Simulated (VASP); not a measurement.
# Ta in VASP: single point with PBE+D3(BJ)

Aim: the single point of Ta with PBE+D3(BJ).

All numbers are computed with VASP 6.6.1; they aren't measurements. Logs are shortened: lines on timing, memory, paths and dates and some standing lists are left out, and cuts for length are marked.

## 1. The cell of the first run

The cell holds a slab with vacuum, 12 atoms: a = 5.690 Å, b = 5.690 Å, c = 22.646 Å, α = 90.00°, β = 90.00°, γ = 109.47°.

## 2. Single point, PBE+D3(BJ)

Input file INCAR:

```
  PREC = Accurate
  ENCUT = 400
  EDIFF = 1E-6
  ISMEAR = 0
  SIGMA = 0.1
  LREAL = F
  LASPH = T
  NELM = 120
  ALGO = Normal
  ISIF = 2
  LWAVE = F
  LCHARG = T
  LDIPOL = T
  IDIPOL = 3
  DIPOL = 0.5 0.5 0.454
  GGA = PE
  IVDW = 12
  LELF = T
  LVHAR = T
  LVACPOTAV = T
  NBANDS = 78
  GGA_COMPAT = F
  NELMDL = -8
```

Input file KPOINTS:

```
Automatic mesh
0
Gamma
  4 4 1
```

Input file POSCAR:

```
Ta
1.0
    5.6896945745      0.0000000000      0.0000000000
   -1.8965648582      5.3642954887      0.0000000000
    0.0000000000      0.0000000000     22.6456161666
Ta
12
Direct
    0.2500000000      0.2500000000      0.3532692571
    0.2500000000      0.7500000000      0.3532692571
    0.7500000000      0.2500000000      0.3532692571
    0.7500000000      0.7500000000      0.3532692571
    0.5005143910      0.5005357695      0.4545295917
    0.5007708320      0.0000036120      0.4529909094
    0.0001363225      0.5007347455      0.4530293712
    0.0005870348      0.0006623065      0.4534251215
    0.7550019045      0.7559660003      0.5589954224
    0.7474778913      0.2479028263      0.5518804364
    0.2506961968      0.7466907976      0.5519308901
    0.2433913187      0.2455212631      0.5537868129
```

Potentials or basis: VASP PAW PBE potentials, release 64 (Ta_pv).

Run with:

```console
cat potpaw_PBE.64/Ta_pv/POTCAR > POTCAR
mpirun -np 1 vasp_std > vasp.out
```

OUTCAR:

```text
PREC = Accurate
   ENCUT = 400
   EDIFF = 1E-6
   ISMEAR = 0
   LREAL = F
   LASPH = T
   NELM = 120
   ISIF = 2
   GGA = PE
   IVDW = 12
   NELMDL = -8
 IVDW          = 12

 ion  position               nearest neighbor table
   1  0.250  0.250  0.353-   8 2.80   5 2.82   3 2.84   3 2.84   2 2.84   2 2.84   6 3.24   7 3.24
                             4 3.28   4 3.28
   2  0.250  0.750  0.353-   7 2.79   6 2.79   4 2.84   4 2.84   1 2.84   1 2.84   8 3.25   5 3.26
                             3 3.28   3 3.28
   3  0.750  0.250  0.353-   6 2.79   7 2.79   1 2.84   1 2.84   4 2.84   4 2.84   8 3.25   5 3.26
                             2 3.28   2 3.28
   4  0.750  0.750  0.353-   8 2.80   5 2.82   2 2.84   2 2.84   3 2.84   3 2.84   6 3.24   7 3.24
                             1 3.28   1 3.28
   5  0.501  0.501  0.455-  12 2.81   4 2.82   1 2.82   6 2.84   7 2.84   7 2.85   6 2.85   9 2.90
                            11 3.19  10 3.20   2 3.26   3 3.26   8 3.28   8 3.29
   6  0.501  0.000  0.453-  10 2.77  11 2.78   3 2.79   2 2.79   5 2.84   8 2.84   8 2.85   5 2.85
                             4 3.24   1 3.24  12 3.27   7 3.28   7 3.29   9 3.33
   7  0.000  0.501  0.453-  11 2.77  10 2.79   2 2.79   3 2.79   5 2.84   8 2.84   8 2.85   5 2.85
                             4 3.24   1 3.24  12 3.25   6 3.28   6 3.29   9 3.34
   8  0.001  0.001  0.453-  12 2.78   1 2.80   4 2.80   6 2.84   7 2.84   7 2.85   6 2.85   9 2.88
                            10 3.22  11 3.23   3 3.25   2 3.25   5 3.28   5 3.29
   9  0.755  0.756  0.559-  10 2.82  11 2.84  11 2.86  10 2.88   8 2.88   5 2.90  12 3.21   6 3.33
                             7 3.34  12 3.36
  10  0.747  0.248  0.552-   6 2.77   7 2.79   9 2.82  12 2.83  12 2.86   9 2.88   5 3.20   8 3.22
                            11 3.28  11 3.29
  11  0.251  0.747  0.552-   7 2.77   6 2.78  12 2.84   9 2.84  12 2.85   9 2.86   5 3.19   8 3.23
                            10 3.28  10 3.29
  12  0.243  0.246  0.554-   8 2.78   5 2.81  10 2.83  11 2.84  11 2.85  10 2.86   9 3.21   7 3.25
                             6 3.27   9 3.36

  LATTYP: Found a base centered orthorhombic cell.
 ALAT       =     6.5698933884
 B/A-ratio  =     1.4142135624
 C/A-ratio  =     3.4468772669

  Lattice vectors:

 A1 = (   5.6896945745,   0.0000000000,   0.0000000000)
 A2 = (  -1.8965648582,   5.3642954887,   0.0000000000)
 A3 = (   0.0000000000,   0.0000000000,  22.6456161666)

Analysis of symmetry for initial positions (statically):
=====================================================================
 Subroutine PRICEL returns:
 Original cell was already a primitive cell.

 Routine SETGRP: Setting up the symmetry group for a
 base centered orthorhombic supercell.

 Subroutine GETGRP returns: Found  1 space group operations
 (whereof  1 operations were pure point group operations)
 out of a pool of  8 trial point group operations.

The static configuration has the point symmetry C_1 .

Analysis of symmetry for dynamics (positions and initial velocities):
=====================================================================
 Subroutine PRICEL returns:
 Original cell was already a primitive cell.

 Routine SETGRP: Setting up the symmetry group for a
 base centered orthorhombic supercell.

 Subroutine GETGRP returns: Found  1 space group operations
 (whereof  1 operations were pure point group operations)
 out of a pool of  8 trial point group operations.

The dynamic configuration has the point symmetry C_1 .

 Subroutine INISYM returns: Found  1 space group operations
 (whereof  1 operations are pure point group operations),
 and found     1 'primitive' translations

----------------------------------------------------------------------------------------

                                     Primitive cell

  volume of cell :     691.1714

  direct lattice vectors                    reciprocal lattice vectors
     5.689694574  0.000000000  0.000000000     0.175756359  0.062139257  0.000000000
    -1.896564858  5.364295489  0.000000000     0.000000000  0.186417770  0.000000000
     0.000000000  0.000000000 22.645616167     0.000000000  0.000000000  0.044158657

  length of vectors
     5.689694574  5.689694575 22.645616167     0.186417770  0.186417770  0.044158657

  position of ions in fractional coordinates (direct lattice)
     0.250000000  0.250000000  0.353269257
     0.250000000  0.750000000  0.353269257
     0.750000000  0.250000000  0.353269257
     0.750000000  0.750000000  0.353269257
     0.500514391  0.500535769  0.454529592
[... 46 lines left out ...]

 Found     10 irreducible k-points:

 Following reciprocal coordinates:
            Coordinates               Weight
  0.000000  0.000000  0.000000      1.000000
  0.250000  0.000000  0.000000      2.000000
  0.000000  0.250000  0.000000      2.000000
  0.500000  0.000000  0.000000      1.000000
  0.000000  0.500000  0.000000      1.000000
  0.250000  0.250000  0.000000      2.000000
  0.500000  0.250000  0.000000      2.000000
  0.250000  0.500000  0.000000      2.000000
 -0.250000  0.250000  0.000000      2.000000
  0.500000  0.500000  0.000000      1.000000
   k-points           NKPTS =     10   k-points in BZ     NKDIM =     10   number of bands    NBANDS=     78
   number of dos      NEDOS =    301   number of ions     NIONS =     12
   total plane-waves  NPLWV = 240000
   dimension x,y,z NGX =    40 NGY =   40 NGZ =  150
   dimension x,y,z NGXF=    80 NGYF=   80 NGZF=  300
   ions per type =              12
   NGX,Y,Z   is equivalent  to a cutoff of  11.69, 11.69, 11.01 a.u.
   NGXF,Y,Z  is equivalent  to a cutoff of  23.38, 23.38, 22.02 a.u.
 SYSTEM =  unknown system
   PREC   = accura    normal or accurate (medium, high low for compatibility)
   ISTART =      0    job   : 0-new  1-cont  2-samecut
   ICHARG =      2    charge: 1-file 2-atom 10-const
   ISPIN  =      1    spin polarized calculation?
   LNONCOLLINEAR =      F non collinear calculations
   LSORBIT =      F    spin-orbit coupling
   LASPH  =      T    aspherical Exc in radial PAW
   ENCUT  =  400.0 eV  29.40 Ry    5.42 a.u.   9.28  9.28 36.93*2*pi/ulx,y,z
   NELM   =    120;   NELMIN=  2; NELMDL= -8     # of ELM steps
   EDIFF  = 0.1E-05   stopping-criterion for ELM
   LREAL  =      F    real-space projection
   EDIFFG = 0.1E-04   stopping-criterion for IOM
   NSW    =      0    number of steps for IOM
   IBRION =     -1    ionic relax: 0-MD 1-quasi-New 2-CG
   NFREE  =      0    steps in history (QN), initial steepest desc. (CG)
   ISIF   =      2    stress and relaxation
   ISYM   =      2    0-nonsym 1-usesym 2-fastsym
   POTIM  = 0.5000    time-step for ionic-motion
   TEBEG  =    0.0;   TEEND  =   0.0 temperature during run
   PSTRESS=    0.0 pullay stress
   NELECT =     132.0000    total number of electrons
   NUPDOWN=      -1.0000    fix difference up-down
   EMIN   =  10.00;   EMAX   =-10.00  energy-range for DOS
   EFERMI =   0.00;   METHOD = LEGACY
   ISMEAR =     0;   SIGMA  =   0.10  broadening in eV -4-tet -1-fermi 0-gaus
   EFERMI_NEDOS =   21; number of points for ismear=-14 and -15
   IALGO  =     38    algorithm
   IMIX   =      4    mixing-type and parameters
     AMIX     =   0.40;   BMIX     =  1.00
     AMIX_MAG =   1.60;   BMIX_MAG =  1.00
  volume/ion in A,a.u.               =      57.60       388.69
  Fermi-wavevector in a.u.,A,eV,Ry     =   0.942767  1.781571 12.092980  0.888809
  Thomas-Fermi vector in A             =   2.070408
   LORBIT       =      0    0 simple, 1 ext, 2 COOP (PROOUT), +10 PAW based schemes
   GGA     = PE    functional components
   LHFCALC =     F    Hartree Fock is set to
   AEXX    =    0.0000 exact exchange contribution
   IVDW    =    12    specifies the selected vdW correction
   LEPSILON=     F    determine dielectric tensor
   LRPA    =     F    only Hartree local field effects (RPA)
 non-spin polarized calculation
 Gauss-broadening in eV      SIGMA  =   0.10
  energy-cutoff  :      400.00
  volume of cell :      691.17
 maximum number of plane-waves:     12610
 NGX is ok and might be reduce to    40

 dipolmoment           0.000000      0.000000      0.002200 electrons x Angstroem

 number of electron     131.9999997 magnetization

 dipolmoment           0.000000      0.000000     -0.005202 electrons x Angstroem

 Free energy of the ion-electron system (eV)
  ---------------------------------------------------
  ext. energy  EPLUGINS =         0.00000000
  ---------------------------------------------------
  free energy    TOTEN  =      -132.70073758 eV

  energy without entropy =     -132.61860449  energy(sigma->0) =     -132.65967103

 E-fermi :  -1.3373     XC(G=0):  -4.8556

 val. band max:       -1.3428913201   @ k =   0.5000   0.2500   0.0000
 cond. band min:      -1.3137765385   @ k =   0.0000   0.2500   0.0000
 fundamental gap:      0.0291147817
 Fermi energy:        -1.3372501211

 k-point     1 :       0.0000    0.0000    0.0000
  band No.  band energies     occupation
      1     -35.8927      2.00000
      2     -35.8768      2.00000
      3     -35.8766      2.00000
      4     -35.8426      2.00000
      5     -35.7999      2.00000
      6     -35.7882      2.00000
[... 799 lines left out ...]
     77       0.4232      0.00000
     78       0.4439      0.00000

------------------------ aborting loop because EDIFF is reached ----------------------------------------

 Edisp (eV)   -5.12779

 E8    (eV) :    -2.8039

  FORCE on cell =-STRESS in cart. coord.  units (eV):
  Direction    XX          YY          ZZ          XY          YZ          ZX
  --------------------------------------------------------------------------------------
  -------------------------------------------------------------------------------------
  Total     -13.09679   -12.37301    -0.66458     1.01185     0.10856     0.08599
  in kB     -30.35915   -28.68139    -1.54053     2.34552     0.25166     0.19933
  external pressure =      -20.19 kB  Pullay stress =        0.00 kB

 VOLUME and BASIS-vectors are now :
 -----------------------------------------------------------------------------
  energy-cutoff  :      400.00
  volume of cell :      691.17
      direct lattice vectors                 reciprocal lattice vectors
     5.689694574  0.000000000  0.000000000     0.175756359  0.062139257  0.000000000
    -1.896564858  5.364295489  0.000000000     0.000000000  0.186417770  0.000000000
     0.000000000  0.000000000 22.645616167     0.000000000  0.000000000  0.044158657

 POSITION                                       TOTAL-FORCE (eV/Angst)
 -----------------------------------------------------------------------------------
      0.94828      1.34107      8.00000         0.017867      0.000104     -0.161870
     -0.00000      4.02322      8.00000         0.010369      0.018441      0.046129
      3.79313      1.34107      8.00000        -0.013237      0.032930      0.043903
      2.84485      4.02322      8.00000         0.010395     -0.007414      0.078093
      1.89848      2.68502     10.29310         0.031481      0.041551      0.043556
      2.84923      0.00002     10.25826        -0.050475     -0.022434     -0.045864
     -0.94890      2.68609     10.25913        -0.004197     -0.051252     -0.038457
      0.00208      0.00355     10.26809        -0.070937     -0.113372      0.187436
      2.86199      4.05523     12.65880        -0.081256     -0.132262     -0.831800
      3.78276      1.32982     12.49767         0.035858      0.109611      0.314545
      0.01024      4.00547     12.49882         0.065049      0.094831      0.291530
      0.91918      1.31705     12.54084         0.049082      0.029267      0.072799
 -----------------------------------------------------------------------------------
    total drift:                                0.000087     -0.000189      0.000107

  FREE ENERGIE OF THE ION-ELECTRON SYSTEM (eV)
  ---------------------------------------------------
  free  energy   TOTEN  =      -137.8285276658 eV

  energy  without entropy=     -137.7463945764  energy(sigma->0) =     -137.78746112

 vacuum level on the upper side and lower side of the slab         3.387         3.418
```

It took 25 min on 1 thread of Oxide Virtual Turin-like, shared host; peak memory 0.58 GiB.

Results:

* Free energy: -137.8285 eV
* Largest force: 0.846 eV/Å
* Band gap on the k mesh: zero (bands 66 and 67 overlap by 0.93 eV)
* Dispersion energy per atom: -0.427 eV

Forces in eV/Å, atoms in the order of the input:
```
Ta   0.018  0.000 -0.162
Ta   0.010  0.018  0.046
Ta  -0.013  0.033  0.044
Ta   0.010 -0.007  0.078
Ta   0.031  0.042  0.044
Ta  -0.050 -0.022 -0.046
Ta  -0.004 -0.051 -0.038
Ta  -0.071 -0.113  0.187
Ta  -0.081 -0.132 -0.832
Ta   0.036  0.110  0.315
Ta   0.065  0.095  0.292
Ta   0.049  0.029  0.073
```

Caveat: spin-orbit coupling is left out, which moves the levels of the heavy elements.

The gap in the log of VASP goes by the Fermi energy; the results here count the filled bands.